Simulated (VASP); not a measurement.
A run of VASP 6.6.1 is set up as follows.

Contents of INCAR:

```
SYSTEM = CaF2
PREC = Accurate ; ENCUT = 600
EDIFF = 1E-6 ; ISMEAR = 0
SIGMA = 0.1 ; LREAL = .False.
LASPH = .True. ; NELM = 120
ALGO = Normal ; ISIF = 2
LWAVE = .False. ; LCHARG = .True.
GGA = PE ; LELF = .True.
LVHAR = .True. ; ISYM = 0
NBANDS = 19 ; GGA_COMPAT = .False.
```

File KPOINTS:

```
Automatic mesh
0
Gamma
  3 2 6
  0 0 0
```

The input POSCAR:

```
CaF2
1.0
    3.7495730000      0.0000000000      0.0000000000
    0.0000000000      3.7495730000      0.0000000000
    0.0000000000      0.0000000000      3.0228940000
Ca F
1 2
Direct
    0.0000000000      0.0000000000      0.5000000000
    0.0000000000      0.5000000000      0.0000000000
    0.5000000000      0.0000000000      0.0000000000
```

Potentials or basis: VASP PAW PBE potentials, release 64 (Ca_sv, F).

Run with:

```sh
$ cat potpaw_PBE.64/Ca_sv/POTCAR potpaw_PBE.64/F/POTCAR > POTCAR
$ mpirun -np 1 vasp_std > vasp.out
```

(1) What does it give for the band gap on the k mesh?

(2) Predict the pressure.

Answers

(1) 5.31 eV, indirect (least direct gap 5.73 eV).

(2) -0.1 GPa.

Caveat: the k points lie up to 0.84 Å⁻¹ apart.

Timing: the PBE single point behind this (3 atoms in its input) took 16 s of wall time on one MPI rank of Intel Xeon 6975P-C. The host was shared, so the time is rough.
